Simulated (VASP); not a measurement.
The system is SiC5.

```
Si C
1.0
     4.40566    0.00000    0.00000
    -2.20283    3.81542    0.00000
     0.00000    0.00000    4.19297
Si C
1 5
Direct
  0.00000 0.00000 0.50000
  0.33333 0.66667 0.50000
  0.00000 0.67079 0.00000
  0.67079 0.00000 0.00000
  0.32921 0.32921 0.00000
  0.66667 0.33333 0.50000
```

The cell was generated, and may not be a known phase.

```yaml
Program: VASP 6.6.1
Task: relaxation of cell and atoms
Functional: PBE
Potentials_or_basis: VASP PAW PBE potentials, release 64 (Si, C_h)
Cutoff: 1300 eV
k_mesh: 6 × 6 × 4
Occupations: gaussian, width 0.1 eV
Spin: no spin polarisation
```

At the start: pressure -29.0 GPa; volume 11.75 Å³/atom.

**Question.** How do energy, volume and symmetry change on relaxing?

**Answer.** Over 36 steps the energy falls by 1087.7 meV/atom and the volume is 11.56 Å³/atom (-1.6 %); space group P-62m (No. 189, to 0.1 Å) before and after.

The path:
```
step  energy change (eV)  largest force (eV/Å)  pressure (GPa)  volume (Å³)
   1              0.0000                0.2207          -29.00        70.48
   2             -3.0570                0.3259          -15.58        50.94
   3             -3.3766                0.3455           -0.54        45.47
   4             -3.3773                0.3464            1.09        45.04
   5             -3.5129                0.5501            3.69        44.55
   6             -3.7235                1.4484           18.32        42.75
   7             -0.9737                1.0895          103.66        37.89
   8             -3.6697                1.3902           20.51        42.49
   9             -3.7250                1.5866           20.33        42.66
  10             -3.8727                2.0968           20.51        43.15
  11             -4.2101                2.4801           22.19        44.04
  12             -4.4939                0.6639           44.30        45.50
  13             -4.5231                1.8418           34.15        45.08
  14             -4.5362                1.3206           38.65        45.29
  15             -4.7282                0.9439           39.88        46.35
  16             -4.9265                2.9980           46.16        49.54
  17             -5.3274                3.6727           38.36        52.38
  18             -5.8237                6.8374           22.53        61.49
  19             -6.4605                1.3044            5.94        64.69
  20             -6.5071                0.2877            0.65        66.06
  21             -6.5073                0.1867            0.99        65.97
  22             -6.5085                0.1699            0.85        66.10
  23             -6.5113                0.1191            0.46        66.50
  24             -6.5135                0.0175           -0.30        67.31
  25             -6.5150                0.1049            0.04        67.41
  26             -6.5160                0.3168            0.62        67.57
  27             -6.5166                0.3063            0.62        67.63
  28             -6.5185                0.2756            0.62        67.78
  29             -6.5215                0.2138            0.64        68.10
  30             -6.5250                0.0963            0.70        68.72
  31             -6.5209                0.1245            0.89        69.94
  32             -6.5254                0.0455            0.73        69.00
  33             -6.5259                0.0539            0.31        69.12
  34             -6.5259                0.0867            0.17        69.17
  35             -6.5262                0.0460            0.11        69.25
  36             -6.5263                0.0057            0.04        69.36
```

Final structure:
```
Si C
1.0
     3.58127    0.00000    0.00000
    -1.79064    3.10147    0.00000
     0.00000    0.00000    6.24490
Si C
1 5
Direct
  0.00000 0.00000 0.50000
  0.33333 0.66667 0.50000
  0.00000 0.77362 0.00000
  0.77362 0.00000 0.00000
  0.22638 0.22638 0.00000
  0.66667 0.33333 0.50000
```

Caveat: the k points lie up to 0.34 Å⁻¹ apart in the final cell, too coarse for converged energies and pressures of a metal; a cell axis changed by over 15 % at a fixed basis, so the end point is rough.

Time and hardware: the PBE cell relaxation behind this (6 atoms in its input) took 29 min of wall time on one MPI rank of AMD EPYC 9R14 (Zen 4). Launch command: `mpirun -np 1 vasp_std > vasp.out`. The host was shared with other jobs, which can slow a run.
